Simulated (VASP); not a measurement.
# HfGe (F-43m) in VASP: a series of runs

The runs below take HfGe through single point, with PBE.

Everything below comes from runs of VASP 6.6.1. Logs are shortened: lines on timing, memory, paths and dates and some standing lists are left out, and cuts for length are marked.

## Step 1: The cell of the first run

The structure is cubic, space group F-43m (No. 216). Conventional cell: a = 5.440 Å, b = 5.440 Å, c = 5.440 Å, α = 90.00°, β = 90.00°, γ = 90.00°. Within 3.1 Å of Hf (site symmetry -43m) lie 4 Ge at 2.36 Å. Within 3.1 Å of Ge (site symmetry -43m) lie 4 Hf at 2.36 Å.

## Step 2: Single point, PBE

Contents of INCAR:

```
ALGO = Normal ; EDIFF = 1E-6
ENCUT = 500 ; GGA = PE
GGA_COMPAT = F ; ISIF = 2
ISMEAR = 0 ; LASPH = T
LCHARG = F ; LREAL = F
LWAVE = F ; NBANDS = 19
NELM = 120 ; PREC = Accurate
SIGMA = 0.01
```

Contents of KPOINTS:

```
k-points
0
Gamma
  10 10 10
```

Contents of POSCAR:

```
HfGe
1.0
    0.0000000000      2.7201855416      2.7201855416
    2.7201855416      0.0000000000      2.7201855416
    2.7201855416      2.7201855416      0.0000000000
Hf Ge
1 1
Direct
    0.0000000000      0.0000000000      0.0000000000
    0.2500000000      0.2500000000      0.2500000000
```

Potentials or basis: VASP PAW PBE potentials, release 64 (Hf_pv, Ge_d).

Command:

```
$ cat potpaw_PBE.64/Hf_pv/POTCAR potpaw_PBE.64/Ge_d/POTCAR > POTCAR
$ mpirun -np 1 vasp_std > vasp.out
```

OUTCAR:

```text
EDIFF = 1E-6
   ENCUT = 500
   GGA = PE
   ISIF = 2
   ISMEAR = 0
   LASPH = T
   LREAL = F
   NELM = 120
   PREC = Accurate

 ion  position               nearest neighbor table
   1  0.000  0.000  0.000-   2 2.36   2 2.36   2 2.36   2 2.36
   2  0.250  0.250  0.250-   1 2.36   1 2.36   1 2.36   1 2.36

  LATTYP: Found a face centered cubic cell.
 ALAT       =     5.4403710832

  Lattice vectors:

 A1 = (   0.0000000000,   2.7201855416,   2.7201855416)
 A2 = (   2.7201855416,   0.0000000000,   2.7201855416)
 A3 = (   2.7201855416,   2.7201855416,   0.0000000000)

Analysis of symmetry for initial positions (statically):
=====================================================================
 Subroutine PRICEL returns:
 Original cell was already a primitive cell.

 Routine SETGRP: Setting up the symmetry group for a
 face centered cubic supercell.

 Subroutine GETGRP returns: Found 24 space group operations
 (whereof 24 operations were pure point group operations)
 out of a pool of 48 trial point group operations.

The static configuration has the point symmetry T_d .

Analysis of symmetry for dynamics (positions and initial velocities):
=====================================================================
 Subroutine PRICEL returns:
 Original cell was already a primitive cell.

 Routine SETGRP: Setting up the symmetry group for a
 face centered cubic supercell.

 Subroutine GETGRP returns: Found 24 space group operations
 (whereof 24 operations were pure point group operations)
 out of a pool of 48 trial point group operations.

The dynamic configuration has the point symmetry T_d .

 Subroutine INISYM returns: Found 24 space group operations
 (whereof 24 operations are pure point group operations),
 and found     1 'primitive' translations

----------------------------------------------------------------------------------------

                                     Primitive cell

  volume of cell :      40.2555

  direct lattice vectors                    reciprocal lattice vectors
     0.000000000  2.720185542  2.720185542    -0.183810991  0.183810991  0.183810991
     2.720185542  0.000000000  2.720185542     0.183810991 -0.183810991  0.183810991
     2.720185542  2.720185542  0.000000000     0.183810991  0.183810991 -0.183810991

  length of vectors
     3.846923285  3.846923285  3.846923285     0.318369975  0.318369975  0.318369975

  position of ions in fractional coordinates (direct lattice)
     0.000000000  0.000000000  0.000000000
     0.250000000  0.250000000  0.250000000

  ion indices of the primitive-cell ions
   primitive index   ion index
                 1           1
                 2           2

----------------------------------------------------------------------------------------

 KPOINTS: k-points

Automatic generation of k-mesh.
 Grid dimensions read from file:
 generate k-points for:   10   10   10

 Generating k-lattice:

  Cartesian coordinates                     Fractional coordinates (reciprocal lattice)
    -0.018381099  0.018381099  0.018381099     0.100000000  0.000000000  0.000000000
     0.018381099 -0.018381099  0.018381099     0.000000000  0.100000000  0.000000000
     0.018381099  0.018381099 -0.018381099     0.000000000  0.000000000  0.100000000

  Length of vectors
     0.031836998  0.031836998  0.031836998

  Shift w.r.t. Gamma in fractional coordinates (k-lattice)
     0.000000000  0.000000000  0.000000000

 Subroutine IBZKPT returns following result:
 ===========================================

 Found     47 irreducible k-points:

 Following reciprocal coordinates:
            Coordinates               Weight
  0.000000  0.000000  0.000000      1.000000
  0.100000  0.000000  0.000000      8.000000
  0.200000  0.000000  0.000000      8.000000
  0.300000  0.000000  0.000000      8.000000
  0.400000  0.000000  0.000000      8.000000
  0.500000  0.000000  0.000000      4.000000
[... 16 lines left out ...]
  0.300000  0.300000  0.000000      6.000000
  0.400000  0.300000  0.000000     24.000000
 [... further k-points ...]
   k-points           NKPTS =     47   k-points in BZ     NKDIM =     47   number of bands    NBANDS=     19
   number of dos      NEDOS =    301   number of ions     NIONS =      2
   total plane-waves  NPLWV =  21952
   dimension x,y,z NGX =    28 NGY =   28 NGZ =   28
   dimension x,y,z NGXF=    56 NGYF=   56 NGZF=   56
   ions per type =               1   1
   NGX,Y,Z   is equivalent  to a cutoff of  12.10, 12.10, 12.10 a.u.
   NGXF,Y,Z  is equivalent  to a cutoff of  24.20, 24.20, 24.20 a.u.
 SYSTEM =  unknown system
   PREC   = accura    normal or accurate (medium, high low for compatibility)
   ISTART =      0    job   : 0-new  1-cont  2-samecut
   ICHARG =      2    charge: 1-file 2-atom 10-const
   ISPIN  =      1    spin polarized calculation?
   LNONCOLLINEAR =      F non collinear calculations
   LSORBIT =      F    spin-orbit coupling
   LASPH  =      T    aspherical Exc in radial PAW
   ENCUT  =  500.0 eV  36.75 Ry    6.06 a.u.   7.01  7.01  7.01*2*pi/ulx,y,z
   NELM   =    120;   NELMIN=  2; NELMDL= -5     # of ELM steps
   EDIFF  = 0.1E-05   stopping-criterion for ELM
   LREAL  =      F    real-space projection
   EDIFFG = 0.1E-04   stopping-criterion for IOM
   NSW    =      0    number of steps for IOM
   IBRION =     -1    ionic relax: 0-MD 1-quasi-New 2-CG
   NFREE  =      0    steps in history (QN), initial steepest desc. (CG)
   ISIF   =      2    stress and relaxation
   ISYM   =      2    0-nonsym 1-usesym 2-fastsym
   POTIM  = 0.5000    time-step for ionic-motion
   TEBEG  =    0.0;   TEEND  =   0.0 temperature during run
   PSTRESS=    0.0 pullay stress
   NELECT =      24.0000    total number of electrons
   NUPDOWN=      -1.0000    fix difference up-down
   EMIN   =  10.00;   EMAX   =-10.00  energy-range for DOS
   EFERMI =   0.00;   METHOD = LEGACY
   ISMEAR =     0;   SIGMA  =   0.01  broadening in eV -4-tet -1-fermi 0-gaus
   EFERMI_NEDOS =   21; number of points for ismear=-14 and -15
   IALGO  =     38    algorithm
   IMIX   =      4    mixing-type and parameters
     AMIX     =   0.40;   BMIX     =  1.00
     AMIX_MAG =   1.60;   BMIX_MAG =  1.00
  volume/ion in A,a.u.               =      20.13       135.83
  Fermi-wavevector in a.u.,A,eV,Ry     =   1.377855  2.603768 25.830433  1.898483
  Thomas-Fermi vector in A             =   2.502970
   LORBIT       =      0    0 simple, 1 ext, 2 COOP (PROOUT), +10 PAW based schemes
   GGA     = PE    functional components
   LHFCALC =     F    Hartree Fock is set to
   AEXX    =    0.0000 exact exchange contribution
   IVDW    =     0    specifies the selected vdW correction
   LEPSILON=     F    determine dielectric tensor
   LRPA    =     F    only Hartree local field effects (RPA)
 non-spin polarized calculation
 Gauss-broadening in eV      SIGMA  =   0.01
  energy-cutoff  :      500.00
  volume of cell :       40.26
 maximum number of plane-waves:      1034
   NGX = 13   NGY = 13   NGZ = 13

 number of electron      23.9999986 magnetization

 Free energy of the ion-electron system (eV)
  ---------------------------------------------------
  ext. energy  EPLUGINS =         0.00000000
  ---------------------------------------------------
  free energy    TOTEN  =       -12.10667833 eV

  energy without entropy =      -12.10654250  energy(sigma->0) =      -12.10661041

 E-fermi :   5.0155     XC(G=0): -11.0494

 val. band max:        5.0001179130   @ k =  -0.4000   0.4000   0.0000
 cond. band min:       5.0176180255   @ k =   0.5000   0.4000   0.0000
 fundamental gap:      0.0175001126
 Fermi energy:         5.0155023779

 k-point     1 :       0.0000    0.0000    0.0000
  band No.  band energies     occupation
      1     -25.3825      2.00000
      2     -25.3825      2.00000
      3     -25.3825      2.00000
      4     -18.4780      2.00000
      5     -18.4780      2.00000
      6     -18.4337      2.00000
[... 11 lines left out ...]
     18      13.6587      0.00000
     19      17.3155      0.00000

 k-point     2 :       0.1000    0.0000    0.0000
  band No.  band energies     occupation
      1     -25.3937      2.00000
      2     -25.3836      2.00000
      3     -25.3836      2.00000
      4     -18.4789      2.00000
      5     -18.4789      2.00000
      6     -18.4420      2.00000
[... 11 lines left out ...]
     18      13.9920      0.00000
     19      15.9547      0.00000

 k-point     3 :       0.2000    0.0000    0.0000
  band No.  band energies     occupation
      1     -25.4226      2.00000
      2     -25.3863      2.00000
      3     -25.3863      2.00000
      4     -18.4806      2.00000
      5     -18.4806      2.00000
      6     -18.4635      2.00000
[... 11 lines left out ...]
     18      14.3519      0.00000
     19      14.3519      0.00000

 k-point     4 :       0.3000    0.0000    0.0000
  band No.  band energies     occupation
      1     -25.4580      2.00000
      2     -25.3896      2.00000
      3     -25.3896      2.00000
      4     -18.4897      2.00000
      5     -18.4818      2.00000
      6     -18.4818      2.00000
[... 11 lines left out ...]
     18      13.2472      0.00000
     19      14.8742      0.00000

 k-point     5 :       0.4000    0.0000    0.0000
  band No.  band energies     occupation
      1     -25.4863      2.00000
      2     -25.3924      2.00000
      3     -25.3924      2.00000
      4     -18.5107      2.00000
      5     -18.4818      2.00000
      6     -18.4818      2.00000
[... 11 lines left out ...]
     18      11.8575      0.00000
     19      16.9629      0.00000

 k-point     6 :       0.5000    0.0000    0.0000
  band No.  band energies     occupation
      1     -25.4970      2.00000
      2     -25.3934      2.00000
      3     -25.3934      2.00000
      4     -18.5186      2.00000
      5     -18.4815      2.00000
      6     -18.4815      2.00000
[... 11 lines left out ...]
     18      11.1845      0.00000
     19      18.3985      0.00000

 k-point     7 :       0.1000    0.1000    0.0000
  band No.  band energies     occupation
      1     -25.3943      2.00000
      2     -25.3855      2.00000
      3     -25.3855      2.00000
      4     -18.4816      2.00000
      5     -18.4770      2.00000
      6     -18.4383      2.00000
[... 11 lines left out ...]
     18      13.6601      0.00000
     19      16.0036      0.00000

 k-point     8 :       0.2000    0.1000    0.0000
  band No.  band energies     occupation
      1     -25.4157      2.00000
      2     -25.3888      2.00000
      3     -25.3879      2.00000
      4     -18.4855      2.00000
      5     -18.4768      2.00000
      6     -18.4552      2.00000
[... 256 lines left out ...]
 k-point    20 :      -0.4000    0.2000    0.0000
  band No.  band energies     occupation
      1     -25.4810      2.00000
      2     -25.4230      2.00000
      3     -25.3976      2.00000
      4     -18.5151      2.00000
      5     -18.4923      2.00000
      6     -18.4864      2.00000
[... 11 lines left out ...]
     18      12.9355      0.00000
     19      16.9851      0.00000

 k-point    21 :      -0.3000    0.2000    0.0000
  band No.  band energies     occupation
      1     -25.4689      2.00000
      2     -25.4213      2.00000
      3     -25.3934      2.00000
      4     -18.5050      2.00000
      5     -18.4885      2.00000
      6     -18.4875      2.00000
[... 11 lines left out ...]
     18      13.0822      0.00000
     19      15.3117      0.00000

 k-point    22 :      -0.2000    0.2000    0.0000
  band No.  band energies     occupation
      1     -25.4525      2.00000
      2     -25.4102      2.00000
      3     -25.3891      2.00000
      4     -18.4895      2.00000
      5     -18.4878      2.00000
      6     -18.4802      2.00000
[... 11 lines left out ...]
     18      13.6418      0.00000
     19      14.2441      0.00000

 k-point    23 :       0.3000    0.3000    0.0000
  band No.  band energies     occupation
      1     -25.4612      2.00000
      2     -25.4025      2.00000
      3     -25.4025      2.00000
      4     -18.5068      2.00000
      5     -18.4708      2.00000
      6     -18.4647      2.00000
[... 11 lines left out ...]
     18      14.0529      0.00000
     19      15.1058      0.00000

 k-point    24 :       0.4000    0.3000    0.0000
  band No.  band energies     occupation
      1     -25.4767      2.00000
      2     -25.4100      2.00000
      3     -25.4058      2.00000
      4     -18.5126      2.00000
      5     -18.4802      2.00000
      6     -18.4750      2.00000
[... 11 lines left out ...]
     18      14.7103      0.00000
     19      15.7735      0.00000

 [... further k-points ...]

------------------------ aborting loop because EDIFF is reached ----------------------------------------

  FORCE on cell =-STRESS in cart. coord.  units (eV):
  Direction    XX          YY          ZZ          XY          YZ          ZX
  --------------------------------------------------------------------------------------
  -------------------------------------------------------------------------------------
  Total       10.4387364     10.4387364     10.4387364     -0.0000000     -0.0000000     -0.0000000
  in kB      415.4635542    415.4635542    415.4635542     -0.0000000     -0.0000000     -0.0000000
  external PRESSURE =     415.4635542 kB  Pullay stress =       0.0000000 kB

 VOLUME and BASIS-vectors are now :
 -----------------------------------------------------------------------------
  energy-cutoff  :      500.00
  volume of cell :       40.26
      direct lattice vectors                 reciprocal lattice vectors
     0.000000000  2.720185542  2.720185542    -0.183810991  0.183810991  0.183810991
     2.720185542  0.000000000  2.720185542     0.183810991 -0.183810991  0.183810991
     2.720185542  2.720185542  0.000000000     0.183810991  0.183810991 -0.183810991

 POSITION                                       TOTAL-FORCE (eV/Angst)
 -----------------------------------------------------------------------------------
      0.00000      0.00000      0.00000         0.000000      0.000000      0.000000
      1.36009      1.36009      1.36009        -0.000000     -0.000000     -0.000000
 -----------------------------------------------------------------------------------
    total drift:                                0.000000      0.000000      0.000000

  FREE ENERGIE OF THE ION-ELECTRON SYSTEM (eV)
  ---------------------------------------------------
  free  energy   TOTEN  =       -12.1066783271 eV

  energy  without entropy=      -12.1065424996  energy(sigma->0) =      -12.10661041
```

Wall time 39 s (1 thread of Intel Xeon (Emerald Rapids), shared host); peak memory 0.18 GiB.

What came out:

```
Free energy            : -12.1067 eV
Pressure               : 41.5 GPa
Band gap on the k mesh : zero (bands 12 and 13 overlap by 0.41 eV)
```

Levels at points of the mesh, in eV from the Fermi level:
```csv
k point,band 8,band 9,band 10,band 11,band 12,band 13,band 14,band 15,band 16,band 17
"(0.00, 0.00, 0.00)",-23.45,-10.42,-1.99,-1.99,-1.99,2.08,2.08,4.88,8.64,8.64
"(0.50, 0.00, 0.00)",-23.46,-8.46,-3.51,-1.51,-1.51,2.79,2.83,2.83,6.14,6.17
"(0.50, 0.50, 0.00)",-23.48,-7.64,-4.38,-0.35,0.24,0.24,2.73,3.33,3.83,3.83
```

Caveat: the cell stands under pressure; spin-orbit coupling is left out, which moves the levels of the heavy elements.

[end of part 1 of 2]
